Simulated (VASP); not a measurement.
Hf3H8: relaxation of cell and atoms with PBE

Hf3H8:

```
Hf H
1.0
     4.70392    0.01178   -0.00032
     0.01178    4.70580    0.01752
    -0.00032    0.01752    4.63535
Hf H
3 8
Direct
  0.50489 0.00419 0.98647
  0.02491 0.56566 0.03436
  0.03013 0.02522 0.50518
  0.75035 0.74982 0.74814
  0.21981 0.23183 0.74975
  0.25068 0.72687 0.28103
  0.75226 0.22297 0.21818
  0.77780 0.70626 0.23279
  0.19837 0.23854 0.23802
  0.71319 0.24759 0.74262
  0.27762 0.78105 0.76345
```

```
Program                : VASP 6.6.1
Task                   : relaxation of cell and atoms
Functional             : PBE
Potentials or basis    : VASP PAW PBE potentials, release 64 (Hf_pv, H)
Cutoff                 : 500 eV
k mesh                 : 6 × 6 × 6
Occupations            : gaussian, width 0.2 eV
Spin                   : no spin polarisation
Dipole correction      : no
Further INCAR settings : ALGO = Normal; EDIFF = 1e-07; IBRION = 2; EDIFFG = -0.025; NSW = 80; ISIF = 3
```

```json
{
  "Relaxed volume": "9.12 Å³/atom",
  "Relaxed cell": "a = 4.648 Å, b = 4.646 Å, c = 4.646 Å, α = 89.93°, β = 90.06°, γ = 89.95°",
  "Space group after relaxing (to 0.1 Å)": "Pm-3m (No. 221)",
  "Energy gained by relaxing": "218.3 meV/atom",
  "Ionic steps": "16",
  "Pressure after relaxing": "0.0 GPa",
  "Largest force after relaxing": "0.024 eV/Å",
  "Band gap on the k mesh": "zero (bands 19 and 20 overlap by 1.60 eV)"
}
```

Forces on the atoms (eV/Å):
```
Hf   0.006  0.007 -0.003
Hf   0.016  0.015 -0.010
Hf   0.003  0.001  0.007
H   -0.016 -0.010 -0.010
H   -0.005 -0.006 -0.002
H   -0.013 -0.003  0.009
H    0.001  0.018 -0.002
H   -0.003 -0.004  0.010
H   -0.001 -0.004  0.001
H   -0.003 -0.018  0.008
H    0.015  0.002 -0.007
```

Stress tensor (GPa, compression positive):
```
-0.01 -0.06  0.08
-0.06  0.02 -0.09
 0.08 -0.09  0.00
```

The path:
| step | energy change (eV) | largest force (eV/Å) | pressure (GPa) | volume (Å³) |
| --- | --- | --- | --- | --- |
| 1 | 0.0000 | 6.5958 | 7.75 | 102.60 |
| 2 | -1.6766 | 1.6568 | -6.50 | 109.40 |
| 3 | -1.7487 | 1.3243 | -4.96 | 107.84 |
| 4 | -2.0571 | 0.8216 | -1.76 | 103.86 |
| 5 | -2.1461 | 0.9695 | 1.97 | 100.40 |
| 6 | -2.2843 | 0.4295 | 1.72 | 100.08 |
| 7 | -2.2990 | 0.5033 | 1.79 | 99.93 |
| 8 | -2.3554 | 0.2455 | -0.75 | 101.67 |
| 9 | -2.3576 | 0.2385 | -1.32 | 102.09 |
| 10 | -2.3815 | 0.1431 | -0.57 | 101.28 |
| 11 | -2.3867 | 0.2165 | 0.05 | 100.67 |
| 12 | -2.3965 | 0.1015 | 0.24 | 100.36 |
| 13 | -2.3986 | 0.0876 | 0.38 | 100.13 |
| 14 | -2.4010 | 0.0465 | -0.25 | 100.54 |
| 15 | -2.4011 | 0.0438 | -0.18 | 100.49 |
| 16 | -2.4017 | 0.0243 | 0.01 | 100.32 |

Final structure:
```
Hf H
1.0
     4.64800    0.00228   -0.00238
     0.00184    4.64561    0.00324
    -0.00219    0.00261    4.64598
Hf H
3 8
Direct
  0.49978 0.99987 0.99982
  0.99967 0.49948 0.00029
  0.00007 0.99991 0.49990
  0.74610 0.74631 0.74600
  0.25451 0.25512 0.74514
  0.25522 0.74514 0.25454
  0.74500 0.25369 0.25440
  0.74573 0.74529 0.25447
  0.25499 0.25447 0.25484
  0.74504 0.25568 0.74445
  0.25388 0.74505 0.74616
```

Levels at points of the mesh, in eV from the Fermi level:
```
           k point  band 16  band 17  band 18  band 19  band 20  band 21  band 22  band 23
(0.00, 0.00, 0.00)    -3.92    -3.03    -1.85    -1.85     0.42     1.76     1.76     1.77
(0.50, 0.00, 0.00)    -4.21    -2.76    -1.86    -0.10     0.52     1.16     1.84     2.12
(0.00, 0.50, 0.00)    -4.22    -2.76    -1.86    -0.10     0.53     1.16     1.84     2.11
(0.50, 0.50, 0.00)    -3.68    -3.67    -0.28    -0.27     0.56     2.01     2.02     2.03
(0.00, 0.00, 0.50)    -4.22    -2.76    -1.86    -0.10     0.53     1.16     1.84     2.12
(0.50, 0.00, 0.50)    -3.68    -3.67    -0.28    -0.27     0.56     2.01     2.02     2.03
(0.00, 0.50, 0.50)    -3.68    -3.67    -0.28    -0.27     0.56     2.01     2.02     2.03
(0.50, 0.50, 0.50)    -3.82    -3.81     0.55     0.56     0.56     1.88     1.88     1.90
```

Run time: 34 min on 1 thread of Oxide Virtual Turin-like Processor, on a shared host, peak memory 0.35 GiB.

Caveat: spin-orbit coupling is left out, which moves the levels of the heavy elements.
